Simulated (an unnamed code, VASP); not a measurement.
**Two plane-wave programs on CaB26P27**

```xyz
54
Lattice="0.0000 6.8070 6.8070 6.8070 0.0000 6.8070 6.8070 6.8070 0.0000" Properties=species:S:1:pos:R:3 pbc="T T T"
Ca    0.0000    0.0000    0.0000
B     2.2966    2.2966   -0.0246
B     4.5104    4.5104   -0.0246
B     2.2966   -0.0246    2.2966
B     4.5424    2.2646    2.2646
B     6.8316    4.5104    2.2966
B     4.5104   -0.0246    4.5104
B     6.8316    2.2966    4.5104
B     9.0753    4.5387    4.5387
B    -0.0246    2.2966    2.2966
B     2.2646    4.5424    2.2646
B     4.5104    6.8316    2.2966
B     2.2646    2.2646    4.5424
B     4.5424    4.5424    4.5424
B     6.8070    6.8070    4.5396
B     4.5104    2.2966    6.8316
B     6.8070    4.5396    6.8070
B     9.0744    6.8070    6.8070
B    -0.0246    4.5104    4.5104
B     2.2966    6.8316    4.5104
B     4.5387    9.0753    4.5387
B     2.2966    4.5104    6.8316
B     4.5396    6.8070    6.8070
B     6.8070    9.0744    6.8070
B     4.5387    4.5387    9.0753
B     6.8070    6.8070    9.0744
B     9.0753    9.0753    9.0753
P     1.4305    1.4305    1.4305
P     3.4035    3.4035    1.1107
P     5.3765    5.3765    1.4305
P     3.4035    1.1107    3.4035
P     5.6963    3.4035    3.4035
P     7.9397    5.6743    3.4070
P     5.3765    1.4305    5.3765
P     7.9397    3.4070    5.6743
P    10.2070    5.6743    5.6743
P     1.1107    3.4035    3.4035
P     3.4035    5.6963    3.4035
P     5.6743    7.9397    3.4070
P     3.4035    3.4035    5.6963
P     5.6729    5.6729    5.6729
P     7.9411    7.9411    5.6729
P     5.6743    3.4070    7.9397
P     7.9411    5.6729    7.9411
P    10.2070    7.9397    7.9397
P     1.4305    5.3765    5.3765
P     3.4070    7.9397    5.6743
P     5.6743   10.2070    5.6743
P     3.4070    5.6743    7.9397
P     5.6729    7.9411    7.9411
P     7.9397   10.2070    7.9397
P     5.6743    5.6743   10.2070
P     7.9397    7.9397   10.2070
P    10.2105   10.2105   10.2105
```

Alike in both runs: functional PBE; k mesh 3 × 3 × 3; occupations fermi-dirac, width 0.01 eV; collinear spin.

The unnamed code relaxed the structure, and its values are those at the end. VASP's run is a single point on that final structure, the one shown.

|  | VASP | unnamed code |
| --- | --- | --- |
| version | VASP 6.6.1 | unnamed code |
| potentials or method | VASP PAW PBE potentials, release 64 (Ca_sv, B, P) | plane-wave PAW, scalar-relativistic |
| plane-wave cutoff (eV) | 520 | 420 |
| valence electrons in the cell | 223 | 223 |

|  | VASP | unnamed code | unnamed code less VASP |
| --- | --- | --- | --- |
| pressure (GPa) | 6.6 | 6.8 | +0.21 |
| rms of the force components (eV/Å) | 0.006 | 0.004 | -0.0013 |
| net moment per atom (μB) | 0.00 | 0.00 | 0.000 |

The functional is the same, so the differences come from potentials, cutoffs and numerics. The unnamed code's warnings: seeded moment not kept, stress scf threshold loose.

How long it took:

|  | unnamed code | VASP |
| --- | --- | --- |
| wall time | 18 min | not given |
| run on | 1 thread | 1 MPI rank |
| processor | Arm Neoverse V1 | Intel Xeon Platinum 8481C (Sapphire Rapids) |
| GPUs | none | 1 NVIDIA H100 GPU |
| launch command | `dft run input.yaml --threads 1 --pin off --max-ram 3072MiB --backend cpu --events-out ev --progress --plain --runs-dir out` | `mpirun -np 1 vasp_std > vasp.out` |

Each run was timed once on a shared host, so it is rough. The unnamed code's time covers its whole relaxation, of 8 steps. The unnamed code was a development build. These times show the scale of the cost.
